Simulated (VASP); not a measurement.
Input of a VASP 6.6.1 run:

Contents of INCAR:

```
PREC = Accurate ; ENCUT = 500
EDIFF = 1E-6 ; ISMEAR = 0
SIGMA = 0.1 ; LREAL = False
LASPH = True ; NELM = 120
ALGO = Normal ; ISIF = 2
LWAVE = False ; LCHARG = True
GGA = PE ; LELF = True
LVHAR = True ; NBANDS = 22
GGA_COMPAT = False
```

File KPOINTS:

```
Automatic mesh
0
Gamma
  10 10 10
```

Contents of POSCAR:

```
NaB2
1.0
    0.0000000000      3.0364244191      3.0364244191
    3.0364244191      0.0000000000      3.0364244191
    3.0364244191      3.0364244191      0.0000000000
Na B
2 4
Direct
    0.0000000000      0.0000000000      0.0000000000
    0.2500000000      0.2500000000      0.2500000000
    0.6250000000      0.6250000000      0.6250000000
    0.1250000000      0.6250000000      0.6250000000
    0.6250000000      0.6250000000      0.1250000000
    0.6250000000      0.1250000000      0.6250000000
```

Potentials or basis: VASP PAW PBE potentials, release 64 (Na_pv, B).

Run with:

```bash
$ cat potpaw_PBE.64/Na_pv/POTCAR potpaw_PBE.64/B/POTCAR > POTCAR
$ mpirun -np 1 vasp_std > vasp.out
```

Problem. What does it give for the pressure?

Solution. 0.2 GPa.

Problem. Estimate the band gap on the k mesh.

Solution. Zero (bands 13 and 14 overlap by 4.40 eV).

The PBE single point behind this (6 atoms in its input) took 20 s (wall time) on one MPI rank of Intel Xeon 8481C. The host was shared with other jobs.
